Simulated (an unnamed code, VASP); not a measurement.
Two plane-wave programs on WS2

POSCAR

```
WS2
1.0
    3.1803123180      0.0000000000      0.0000000000
   -1.5901561590      2.7542312593      0.0000000000
    0.0000000000      0.0000000000     30.8325707176
W S
1 2
Direct
    0.3333333333      0.6666666667      0.2918991116
    0.6666666667      0.3333333333      0.3424814092
    0.6666666667      0.3333333333      0.2413168140
```

Contents of INCAR.step1:

```
SYSTEM = WS2
  PREC = Accurate
  ENCUT = 520
  EDIFF = 1E-5
  ISMEAR = 0
  SIGMA = 0.01
  LREAL = .FALSE.
  LASPH = .TRUE.
  NELM = 80
  ALGO = Normal
  ISIF = 2
  LWAVE = .TRUE.
  LCHARG = .FALSE.
  LDIPOL = .TRUE.
  IDIPOL = 3
  DIPOL = 0.5 0.5 0.292
  GGA = PE
  NBANDS = 20
```

The input INCAR.step2:

```
SYSTEM = WS2
  PREC = Accurate
  ENCUT = 520
  EDIFF = 1E-6
  ISMEAR = 0
  SIGMA = 0.01
  LREAL = .FALSE.
  LASPH = .TRUE.
  NELM = 80
  ALGO = Normal
  ISIF = 2
  LWAVE = .FALSE.
  LCHARG = .FALSE.
  LDIPOL = .TRUE.
  IDIPOL = 3
  DIPOL = 0.5 0.5 0.292
  GGA = PE
  LHFCALC = .TRUE.
  HFSCREEN = 0.2079
  PRECFOCK = Normal
  ISTART = 1
  NBANDS = 20
```

KPOINTS

```
Automatic mesh
0
G
  6 6 1
  0 0 0
```

Input for the unnamed code:

```yaml
crystal:
  lattice:
    - [3.180312318, 0.0, 0.0]
    - [-1.590156159, 2.7542312593, 0.0]
    - [0.0, 0.0, 30.8325707176]
  atoms:
    - { symbol: W, position: [0.3333333333, 0.6666666667, 0.2918991116] }
    - { symbol: S, position: [0.6666666667, 0.3333333333, 0.3424814092] }
    - { symbol: S, position: [0.6666666667, 0.3333333333, 0.241316814] }
  periodic: [true, true, false]
kpoints:
  mp_grid: { grid: [6, 6, 1] }
  band_path:
    path: [[0.0, 0.0, 0.0], [0.5, 0.0, 0.0], [0.3333333333, 0.3333333333, 0.0]]
    npoints: 1
hamiltonian:
  xc: hse06
scf:
  occupations: { method: fixed }
  n_extra_bands: 4
output:
  forces: true
  stress: true
  eigenvalues: true
```

Alike in both runs: task single point; functional HSE06; k mesh 6 × 6 × 1; no spin polarisation.

|  | VASP | unnamed code |
| --- | --- | --- |
| version | VASP 6.6.1 | unnamed code |
| potentials or method | VASP PAW PBE potentials, release 64 (W_sv, S) | plane waves, PAW |
| plane-wave cutoff (eV) | 520 | 420 |
| occupations | gaussian, width 0.01 eV | fixed |
| valence electrons in the cell | 26 | 26 |

The unnamed code gave:

```
gap on the k mesh at the Fermi level (eV) : 2.29
rms of the force components (eV/Å)        : 0.094
```

Estimate VASP's values.

gap on the k mesh at the Fermi level (eV): 2.29; rms of the force components (eV/Å): 0.121.

Atom by atom the forces differ by 0.026 eV/Å (rms over components). The unnamed code's warnings: stress exchange threshold loose, stress scf threshold loose.

Spin-orbit coupling is off throughout.

Cost of the runs:

|  | unnamed code | VASP |
| --- | --- | --- |
| wall time | 47 s | not given |
| run on | 4 threads | 1 core |
| processor | AMD EPYC 7R13 (Zen 3) | Intel Xeon 8259CL |
| launch command | `dft run input.yaml --threads 4 --pin off --max-ram 5529MiB --backend cpu --events-out ev --progress --plain --runs-dir out` | `mpirun -np 1 vasp_std > vasp.out` |

Each time is that of a single run on a shared host, so it is rough. A time includes anything else that the run computed. The unnamed code was a development build.
